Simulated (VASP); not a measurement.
Wanted: the native input for a VASP 6.6.1 run.

```
Task                   : single point
Functional             : PBEsol
Dispersion             : D3(BJ)
Potentials or basis    : VASP PAW PBE potentials, release 64 (Bi_d)
Cutoff                 : 520 eV
k mesh                 : 18 × 18 × 18
Occupations            : gaussian, width 0.15 eV
Spin                   : no spin polarisation
Dipole correction      : no
Further INCAR settings : ALGO = Fast; EDIFF = 1e-06; NBANDS = 14
```

The structure of Bi lies in POSCAR:

```
Bi
1.0
   -1.9008408628      1.9008408628      2.2072564099
    1.9008408628     -1.9008408628      2.2072564099
    1.9008408628      1.9008408628     -2.2072564099
Bi
1
Direct
    0.0000000000      0.0000000000      0.0000000000
```

These files were run (other wordings do the same):

INCAR

```
PREC = Accurate ; ENCUT = 520
EDIFF = 1E-6 ; ISMEAR = 0
SIGMA = 0.15 ; LREAL = F
LASPH = T ; NELM = 80
ALGO = Fast ; ISIF = 2
LWAVE = F ; LCHARG = T
GGA = PS ; IVDW = 12
LELF = T ; LVHAR = T
NBANDS = 14
```

KPOINTS

```
Automatic mesh
0
Gamma
  18 18 18
```

Potentials or basis: VASP PAW PBE potentials, release 64 (Bi_d).

Launch:

```bash
$ cat potpaw_PBE.64/Bi_d/POTCAR > POTCAR
$ mpirun -np 1 vasp_std > vasp.out
```

It gave:

The pressure is -5.7 GPa and the band gap on the k mesh is zero (an odd number of electrons rules out a gap without spin polarisation). The dispersion energy per atom is -0.510 eV.

Caveat: the cell stands under tension; the PAW data sets were made with another functional, which shifts forces and pressure a little; spin-orbit coupling is left out, which moves the levels of the heavy elements.

It took 3.1 min on 1 thread of Intel(R) Xeon(R) Platinum 8375C CPU @ 2.90GHz (Ice Lake), with other jobs on the host, peak memory 0.31 GiB.
